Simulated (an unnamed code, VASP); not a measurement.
## One calculation of NbP, two programs

```xyz
4
Lattice="-1.7541 1.7541 5.2143 1.7541 -1.7541 5.2143 1.7541 1.7541 -5.2143" Properties=species:S:1:pos:R:3 pbc="T T T"
Nb    0.0000    0.0000    0.0000
Nb    0.0000    1.7541    2.6072
P     0.0000    0.0000    5.2143
P     1.7541    0.0000    2.6072
```

Alike in both runs: task relaxation of cell and atoms; functional PBE; k mesh 18 × 18 × 18; occupations gaussian, width 0.1 eV; no spin polarisation.

```csv
,VASP,unnamed code
version,VASP 6.6.1,unnamed code
potentials or method,"VASP PAW PBE potentials, release 64 (Nb_sv, P)","scalar-relativistic, plane waves, PAW"
plane-wave cutoff (eV),600,420
valence electrons in the cell,36,36
```

```tsv
	VASP	unnamed code	unnamed code less VASP
gap on the k mesh at the Fermi level, each at its own relaxed structure (eV)	none	none	-
relaxed volume (Å³/atom)	16.02	16.04	+0.021
relaxed length of the cell vector where the two differ most in proportion (Å)	5.771	5.770	-0.0016
```

A gap of «none» marks a metal or a gap that the smearing closes.

Time and hardware:

|  | VASP | unnamed code |
| --- | --- | --- |
| wall time | not given | 63 s |
| run on | 4 cores (one MPI rank each) | 1 thread |
| processor | virtual AMD Turin | Intel Xeon Platinum 8488C (Sapphire Rapids) |
| launch command | `mpirun -np 4 vasp_std > vasp.out` | `dft run input.yaml --threads 1 --pin off --max-ram 2560MiB --backend cpu --events-out ev --progress --plain --runs-dir out` |

Each run was timed once on a host shared with other jobs, which can slow it. The unnamed code's time covers its whole relaxation, of 3 steps. The unnamed code was a development build.
